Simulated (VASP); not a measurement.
# Fe (Pm-3m) in VASP: notebook

Fe is run at these levels: revPBE; tasks: single point.

Everything below comes from runs of VASP 6.6.1. Logs are shortened: lines on timing, memory, paths and dates and some standing lists are left out, and cuts for length are marked.

## (1) The cell of the first run

The structure is cubic, space group Pm-3m (No. 221). The conventional cell has a = 2.283 Å, b = 2.283 Å, c = 2.283 Å, α = 90.00°, β = 90.00°, γ = 90.00°. Fe (site symmetry m-3m) has 6 Fe at 2.28 Å within 3.0 Å.

## (2) Single point, revPBE

INCAR

```
SYSTEM = Fe
ALGO     = Normal         ! electronic algorithm
EDIFF    = 1E-7           ! SCF threshold, eV
ENCUT    = 520            ! plane-wave cutoff, eV
GGA      = RE             ! functional
ISIF     = 2              ! what is computed and relaxed
ISMEAR   = -1             ! smearing method
LASPH    = .True.         ! aspherical terms in the spheres
LCHARG   = .True.         ! write CHGCAR
LELF     = .True.         ! ELF
LREAL    = .False.        ! projectors in reciprocal space
LVHAR    = .True.       
LWAVE    = .False.        ! write WAVECAR
NBANDS   = 10             ! bands
NELM     = 100            ! most SCF steps
PREC     = Accurate       ! precision mode
SIGMA    = 0.1            ! smearing width, eV
```

KPOINTS

```
k-points
0
Gamma
  13 13 13
  0 0 0
```

POSCAR

```
Fe
1.0
    2.2827131053      0.0000000000      0.0000000000
    0.0000000000      2.2827131053      0.0000000000
    0.0000000000      0.0000000000      2.2827131053
Fe
1
Direct
    0.0000000000      0.0000000000      0.0000000000
```

Potentials or basis: VASP PAW PBE potentials, release 64 (Fe).

Started as:

```console
> cat potpaw_PBE.64/Fe/POTCAR > POTCAR
> mpirun -np 1 vasp_std > vasp.out
```

OUTCAR:

```text
SYSTEM = Fe
   EDIFF = 1E-7
   ENCUT = 520
   GGA = RE
   ISIF = 2
   ISMEAR = -1
   LASPH = .True.
   LREAL = .False.
   NELM = 100
   PREC = Accurate

 ion  position               nearest neighbor table
   1  0.000  0.000  0.000-

  LATTYP: Found a simple cubic cell.
 ALAT       =     2.2827131053

  Lattice vectors:

 A1 = (   2.2827131053,   0.0000000000,   0.0000000000)
 A2 = (   0.0000000000,   2.2827131053,   0.0000000000)
 A3 = (   0.0000000000,   0.0000000000,   2.2827131053)

Analysis of symmetry for initial positions (statically):
=====================================================================
 Subroutine PRICEL returns:
 Original cell was already a primitive cell.

 Routine SETGRP: Setting up the symmetry group for a
 simple cubic supercell.

 Subroutine GETGRP returns: Found 48 space group operations
 (whereof 48 operations were pure point group operations)
 out of a pool of 48 trial point group operations.

The static configuration has the point symmetry O_h .

Analysis of symmetry for dynamics (positions and initial velocities):
=====================================================================
 Subroutine PRICEL returns:
 Original cell was already a primitive cell.

 Routine SETGRP: Setting up the symmetry group for a
 simple cubic supercell.

 Subroutine GETGRP returns: Found 48 space group operations
 (whereof 48 operations were pure point group operations)
 out of a pool of 48 trial point group operations.

The dynamic configuration has the point symmetry O_h .

 Subroutine INISYM returns: Found 48 space group operations
 (whereof 48 operations are pure point group operations),
 and found     1 'primitive' translations

----------------------------------------------------------------------------------------

                                     Primitive cell

  volume of cell :      11.8947

  direct lattice vectors                    reciprocal lattice vectors
     2.282713105  0.000000000  0.000000000     0.438075200  0.000000000  0.000000000
     0.000000000  2.282713105  0.000000000     0.000000000  0.438075200  0.000000000
     0.000000000  0.000000000  2.282713105     0.000000000  0.000000000  0.438075200

  length of vectors
     2.282713105  2.282713105  2.282713105     0.438075200  0.438075200  0.438075200

  position of ions in fractional coordinates (direct lattice)
     0.000000000  0.000000000  0.000000000

  ion indices of the primitive-cell ions
   primitive index   ion index
                 1           1

----------------------------------------------------------------------------------------

 KPOINTS: k-points

Automatic generation of k-mesh.
 Grid dimensions read from file:
 generate k-points for:   13   13   13

 Generating k-lattice:

  Cartesian coordinates                     Fractional coordinates (reciprocal lattice)
     0.033698092  0.000000000  0.000000000     0.076923077  0.000000000  0.000000000
     0.000000000  0.033698092  0.000000000     0.000000000  0.076923077  0.000000000
     0.000000000  0.000000000  0.033698092     0.000000000  0.000000000  0.076923077

  Length of vectors
     0.033698092  0.033698092  0.033698092

  Shift w.r.t. Gamma in fractional coordinates (k-lattice)
     0.000000000  0.000000000  0.000000000

 Subroutine IBZKPT returns following result:
 ===========================================

 Found     84 irreducible k-points:

 Following reciprocal coordinates:
            Coordinates               Weight
  0.000000  0.000000  0.000000      1.000000
  0.076923  0.000000  0.000000      6.000000
  0.153846  0.000000  0.000000      6.000000
  0.230769  0.000000  0.000000      6.000000
  0.307692  0.000000  0.000000      6.000000
  0.384615  0.000000  0.000000      6.000000
[... 16 lines left out ...]
  0.307692  0.307692  0.000000     12.000000
  0.384615  0.307692  0.000000     24.000000
 [... further k-points ...]
   k-points           NKPTS =     84   k-points in BZ     NKDIM =     84   number of bands    NBANDS=     10
   number of dos      NEDOS =    301   number of ions     NIONS =      1
   total plane-waves  NPLWV =   5832
   dimension x,y,z NGX =    18 NGY =   18 NGZ =   18
   dimension x,y,z NGXF=    36 NGYF=   36 NGZF=   36
   ions per type =               1
   NGX,Y,Z   is equivalent  to a cutoff of  13.11, 13.11, 13.11 a.u.
   NGXF,Y,Z  is equivalent  to a cutoff of  26.22, 26.22, 26.22 a.u.
 SYSTEM =  Fe
   PREC   = accura    normal or accurate (medium, high low for compatibility)
   ISTART =      0    job   : 0-new  1-cont  2-samecut
   ICHARG =      2    charge: 1-file 2-atom 10-const
   ISPIN  =      1    spin polarized calculation?
   LNONCOLLINEAR =      F non collinear calculations
   LSORBIT =      F    spin-orbit coupling
   LASPH  =      T    aspherical Exc in radial PAW
   ENCUT  =  520.0 eV  38.22 Ry    6.18 a.u.   4.24  4.24  4.24*2*pi/ulx,y,z
   NELM   =    100;   NELMIN=  2; NELMDL= -5     # of ELM steps
   EDIFF  = 0.1E-06   stopping-criterion for ELM
   LREAL  =      F    real-space projection
   EDIFFG = 0.1E-05   stopping-criterion for IOM
   NSW    =      0    number of steps for IOM
   IBRION =     -1    ionic relax: 0-MD 1-quasi-New 2-CG
   NFREE  =      0    steps in history (QN), initial steepest desc. (CG)
   ISIF   =      2    stress and relaxation
   ISYM   =      2    0-nonsym 1-usesym 2-fastsym
   POTIM  = 0.5000    time-step for ionic-motion
   TEBEG  =    0.0;   TEEND  =   0.0 temperature during run
   PSTRESS=    0.0 pullay stress
   NELECT =       8.0000    total number of electrons
   NUPDOWN=      -1.0000    fix difference up-down
   EMIN   =  10.00;   EMAX   =-10.00  energy-range for DOS
   EFERMI =   0.00;   METHOD = LEGACY
   ISMEAR =    -1;   SIGMA  =   0.10  broadening in eV -4-tet -1-fermi 0-gaus
   EFERMI_NEDOS =   21; number of points for ismear=-14 and -15
   IALGO  =     38    algorithm
   IMIX   =      4    mixing-type and parameters
     AMIX     =   0.40;   BMIX     =  1.00
     AMIX_MAG =   1.60;   BMIX_MAG =  1.00
  volume/ion in A,a.u.               =      11.89        80.27
  Fermi-wavevector in a.u.,A,eV,Ry     =   1.434345  2.710518 27.991869  2.057344
  Thomas-Fermi vector in A             =   2.553763
   LORBIT       =      0    0 simple, 1 ext, 2 COOP (PROOUT), +10 PAW based schemes
   GGA     = RE    functional components
   LHFCALC =     F    Hartree Fock is set to
   AEXX    =    0.0000 exact exchange contribution
   IVDW    =     0    specifies the selected vdW correction
   LEPSILON=     F    determine dielectric tensor
   LRPA    =     F    only Hartree local field effects (RPA)
 non-spin polarized calculation
  energy-cutoff  :      520.00
  volume of cell :       11.89
 maximum number of plane-waves:       341
 NGX is ok and might be reduce to    18
   NGX =  9   NGY =  9   NGZ =  9

 number of electron       7.9999994 magnetization

 Free energy of the ion-electron system (eV)
  ---------------------------------------------------
  ext. energy  EPLUGINS =         0.00000000
  ---------------------------------------------------
  free energy    TOTEN  =        -6.76010517 eV

  energy without entropy =       -6.67981566  energy(sigma->0) =       -6.71996041

 E-fermi :   5.6829     XC(G=0): -12.7269

 val. band max:        5.6751307288   @ k =   0.3077   0.0769   0.0769
 cond. band min:       5.7046117109   @ k =   0.3077   0.3077   0.0769
 fundamental gap:      0.0294809821
 Fermi energy:         5.6829343965

 k-point     1 :       0.0000    0.0000    0.0000
  band No.  band energies     occupation
      1      -2.4862      2.00000
      2       2.0013      2.00000
      3       2.0013      2.00000
      4       6.6238      0.00016
      5       6.6238      0.00016
      6       6.6238      0.00016
      7      26.1563      0.00000
      8      26.1563      0.00000
      9      26.1563      0.00000
     10      30.1400      0.00000

 k-point     2 :       0.0769    0.0000    0.0000
  band No.  band energies     occupation
      1      -2.2978      2.00000
      2       2.0351      2.00000
      3       2.1118      2.00000
      4       6.5259      0.00044
      5       6.5259      0.00044
      6       6.6315      0.00015
      7      24.0874      0.00000
      8      26.4232      0.00000
      9      26.4232      0.00000
     10      30.1160      0.00000

 k-point     3 :       0.1538    0.0000    0.0000
  band No.  band energies     occupation
      1      -1.7526      2.00000
      2       2.1300      2.00000
      3       2.4286      2.00000
      4       6.2622      0.00608
      5       6.2622      0.00608
      6       6.6530      0.00012
      7      20.8867      0.00000
      8      27.1964      0.00000
      9      27.1964      0.00000
     10      30.0432      0.00000

 k-point     4 :       0.2308    0.0000    0.0000
  band No.  band energies     occupation
      1      -0.9111      2.00000
      2       2.2664      2.00000
      3       2.9067      2.00000
      4       5.9074      0.19171
      5       5.9074      0.19170
      6       6.6834      0.00009
      7      17.7993      0.00000
      8      28.4074      0.00000
      9      28.4074      0.00000
     10      29.9247      0.00000

 k-point     5 :       0.3077    0.0000    0.0000
  band No.  band energies     occupation
      1       0.1136      2.00000
      2       2.4148      2.00000
      3       3.4729      2.00000
      4       5.5498      1.58211
      5       5.5498      1.58210
      6       6.7157      0.00007
      7      15.0527      0.00000
      8      29.7747      0.00000
      9      29.9752      0.00000
     10      29.9752      0.00000

 k-point     6 :       0.3846    0.0000    0.0000
  band No.  band energies     occupation
      1       1.1211      2.00000
      2       2.5406      2.00000
      3       4.0321      2.00000
      4       5.2665      1.96939
      5       5.2665      1.96939
      6       6.7427      0.00005
      7      12.8332      0.00000
      8      29.6276      0.00000
      9      31.8233      0.00000
     10      31.8233      0.00000
[... 183 lines left out ...]
 k-point    21 :       0.3846    0.2308    0.0000
  band No.  band energies     occupation
      1       1.7668      2.00000
      2       2.7863      2.00000
      3       4.1559      2.00000
      4       5.3960      1.89260
      5       6.1131      0.02673
      6       6.6131      0.00018
      7      13.5973      0.00000
      8      22.1719      0.00000
      9      28.5515      0.00000
     10      32.6386      0.00000

 k-point    22 :       0.4615    0.2308    0.0000
  band No.  band energies     occupation
      1       2.1714      2.00000
      2       2.6916      2.00000
      3       4.1484      2.00000
      4       5.2499      1.97402
      5       6.1364      0.02122
      6       7.8285      0.00000
      7      11.7189      0.00000
      8      23.4297      0.00000
      9      26.7479      0.00000
     10      32.8269      0.00000

 k-point    23 :       0.3077    0.3077    0.0000
  band No.  band energies     occupation
      1       1.4977      2.00000
      2       2.7864      2.00000
      3       4.8004      1.99971
      4       5.6747      1.04103
      5       5.7944      0.49403
      6       6.0960      0.03163
      7      15.6698      0.00000
      8      19.4715      0.00000
      9      28.2701      0.00000
     10      32.9348      0.00000

 k-point    24 :       0.3846    0.3077    0.0000
  band No.  band energies     occupation
      1       1.6352      2.00000
      2       2.8210      2.00000
      3       5.2308      1.97849
      4       5.4659      1.79510
      5       5.7941      0.49499
      6       7.3083      0.00000
      7      13.8660      0.00000
      8      19.9133      0.00000
      9      25.8878      0.00000
     10      33.5674      0.00000

 [... further k-points ...]

------------------------ aborting loop because EDIFF is reached ----------------------------------------

  FORCE on cell =-STRESS in cart. coord.  units (eV):
  Direction    XX          YY          ZZ          XY          YZ          ZX
  --------------------------------------------------------------------------------------
  -------------------------------------------------------------------------------------
  Total       -0.0586392     -0.0586392     -0.0586392      0.0000000      0.0000000     -0.0000000
  in kB       -7.8984977     -7.8984977     -7.8984977      0.0000000      0.0000000     -0.0000000
  external PRESSURE =      -7.8984977 kB  Pullay stress =       0.0000000 kB

 VOLUME and BASIS-vectors are now :
 -----------------------------------------------------------------------------
  energy-cutoff  :      520.00
  volume of cell :       11.89
      direct lattice vectors                 reciprocal lattice vectors
     2.282713105  0.000000000  0.000000000     0.438075200  0.000000000  0.000000000
     0.000000000  2.282713105  0.000000000     0.000000000  0.438075200  0.000000000
     0.000000000  0.000000000  2.282713105     0.000000000  0.000000000  0.438075200

 POSITION                                       TOTAL-FORCE (eV/Angst)
 -----------------------------------------------------------------------------------
      0.00000      0.00000      0.00000         0.000000      0.000000      0.000000
 -----------------------------------------------------------------------------------
    total drift:                                0.000000      0.000000      0.000000

  FREE ENERGIE OF THE ION-ELECTRON SYSTEM (eV)
  ---------------------------------------------------
  free  energy   TOTEN  =        -6.7601051662 eV

  energy  without entropy=       -6.6798156619  energy(sigma->0) =       -6.71996041
```

Run time: 5.9 s. Hardware: 1 thread of Intel Xeon Platinum 8488C (Sapphire Rapids), shared host; peak memory 0.12 GiB.

Results:

```yaml
Free_energy: -6.7601 eV
Pressure: -0.8 GPa
Band_gap_on_the_k_mesh: zero (band 4 reaches 7.62 eV, above the bottom of band 5 at 5.11 eV)
```

Levels at points of the mesh, in eV from the Fermi level:
| k point | band 1 | band 2 | band 3 | band 4 | band 5 | band 6 | band 7 | band 8 | band 9 |
| --- | --- | --- | --- | --- | --- | --- | --- | --- | --- |
| (0.00, 0.00, 0.00) | -8.17 | -3.68 | -3.68 | 0.94 | 0.94 | 0.94 | 20.47 | 20.47 | 20.47 |

Caveat: the PAW data sets were made with another functional, which shifts forces and pressure a little; the run has no spin polarisation.

## (3) Single point, revPBE (volume scaled by 0.88)

INCAR

```
PREC = Accurate
ENCUT = 520
EDIFF = 1E-7
ISMEAR = -1
SIGMA = 0.1
LREAL = F
LASPH = T
NELM = 80
ALGO = Normal
ISIF = 2
LWAVE = F
LCHARG = F
GGA = RE
NBANDS = 10
```

KPOINTS

```
Automatic mesh
0
Gamma
  15 15 15
```

POSCAR

```
Fe
1.0
    2.1874873801      0.0000000000      0.0000000000
    0.0000000000      2.1874873801      0.0000000000
    0.0000000000      0.0000000000      2.1874873801
Fe
1
Direct
    0.0000000000      0.0000000000      0.0000000000
```

Potentials or basis: VASP PAW PBE potentials, release 64 (Fe).

Started as:

```console
> cat potpaw_PBE.64/Fe/POTCAR > POTCAR
> mpirun -np 1 vasp_std > vasp.out
```

It took 4.1 s on 1 thread of Intel Xeon Platinum 8488C (Sapphire Rapids), shared host; peak memory 0.12 GiB.

The run converged. Its results:

```yaml
Free_energy: -6.6408 eV
Pressure: 31.6 GPa
Band_gap_on_the_k_mesh: zero (band 4 reaches 9.45 eV, above the bottom of band 5 at 6.31 eV)
```

Levels at points of the mesh, in eV from the Fermi level:
```csv
k point,band 1,band 2,band 3,band 4,band 5,band 6,band 7,band 8
"(0.00, 0.00, 0.00)",-8.94,-4.39,-4.39,1.13,1.13,1.13,22.16,22.16
```

Caveat: the PAW data sets were made with another functional, which shifts forces and pressure a little; the run has no spin polarisation.

## (4) Single point, revPBE (volume scaled by 0.92)

INCAR

```
SYSTEM = Fe
  PREC = Accurate
  ENCUT = 520
  EDIFF = 1E-6
  ISMEAR = -1
  SIGMA = 0.1
  LREAL = .False.
  LASPH = .True.
  NELM = 100
  ALGO = Normal
  ISIF = 2
  LWAVE = .False.
  LCHARG = .False.
  GGA = RE
  NBANDS = 10
```

KPOINTS

```
Automatic mesh
0
Gamma
  15 15 15
  0 0 0
```

POSCAR

```
Fe
1.0
    2.2201412597      0.0000000000      0.0000000000
    0.0000000000      2.2201412597      0.0000000000
    0.0000000000      0.0000000000      2.2201412597
Fe
1
Direct
    0.0000000000      0.0000000000      0.0000000000
```

Started as:

```console
> cat potpaw_PBE.64/Fe/POTCAR > POTCAR
> mpirun -np 1 vasp_std > vasp.out
```

Wall time 6.9 s (1 thread of Intel Xeon Platinum 8488C (Sapphire Rapids), shared host); peak memory 0.13 GiB.

It converged, with:

* Free energy: -6.7142 eV
* Pressure: 18.3 GPa
* Band gap on the k mesh: zero (band 4 reaches 8.80 eV, above the bottom of band 5 at 5.85 eV)

Levels at points of the mesh, in eV from the Fermi level:
```csv
k point,band 1,band 2,band 3,band 4,band 5,band 6,band 7,band 8,band 9
"(0.00, 0.00, 0.00)",-8.67,-4.13,-4.13,1.06,1.06,1.06,21.56,21.56,21.56
```

Caveat: the PAW data sets were made with another functional, which shifts forces and pressure a little; the run has no spin polarisation. Spin polarisation is off, so any magnetic state and its effect on volume and gap are missing.

## (5) Single point, revPBE (volume scaled by 0.96)

INCAR

```
SYSTEM = Fe
ALGO = Normal
EDIFF = 1E-6
ENCUT = 520
GGA = RE
ISIF = 2
ISMEAR = -1
LASPH = .True.
LCHARG = .False.
LREAL = .False.
LWAVE = .False.
NBANDS = 10
NELM = 80
PREC = Accurate
SIGMA = 0.1
```

KPOINTS

```
k-points
0
Gamma
  15 15 15
  0 0 0
```

POSCAR

```
Fe
1.0
    2.2518618490      0.0000000000      0.0000000000
    0.0000000000      2.2518618490      0.0000000000
    0.0000000000      0.0000000000      2.2518618490
Fe
1
Direct
    0.0000000000      0.0000000000      0.0000000000
```

Started as:

```console
> cat potpaw_PBE.64/Fe/POTCAR > POTCAR
> mpirun -np 1 vasp_std > vasp.out
```

Run time: 7 s. Hardware: 1 thread of Intel Xeon Platinum 8488C (Sapphire Rapids), shared host; peak memory 0.12 GiB.

Results (log left out):

| Item | Value |
| --- | --- |
| Free energy | -6.7521 eV |
| Pressure | 7.7 GPa |
| Band gap on the k mesh | zero (band 4 reaches 8.20 eV, above the bottom of band 5 at 5.43 eV) |

Levels at points of the mesh, in eV from the Fermi level:
```tsv
k point	band 1	band 2	band 3	band 4	band 5	band 6	band 7	band 8
(0.00, 0.00, 0.00)	-8.41	-3.89	-3.89	1.00	1.00	1.00	21.00	21.00
```

Caveat: the PAW data sets were made with another functional, which shifts forces and pressure a little; the run has no spin polarisation.

## (6) The runs side by side

```tsv
cell	k mesh	gap on the mesh (eV)	pressure (GPa)
a = 2.283 Å, 1 atom	13 × 13 × 13	none	-0.8
a = 2.187 Å, 1 atom	15 × 15 × 15	none	31.6
a = 2.220 Å, 1 atom	15 × 15 × 15	none	18.3
a = 2.252 Å, 1 atom	15 × 15 × 15	none	7.7
```

Alike in all rows: task single point; level revPBE; potentials or basis VASP PAW PBE potentials, release 64 (Fe); no spin polarisation; cutoff (eV) 520; smearing fermi-dirac 0.1 eV.

Caveats: the PAW data sets were made with another functional, which shifts forces and pressure a little; the run has no spin polarisation.

Absolute energies hang on the potentials; compare differences alone.
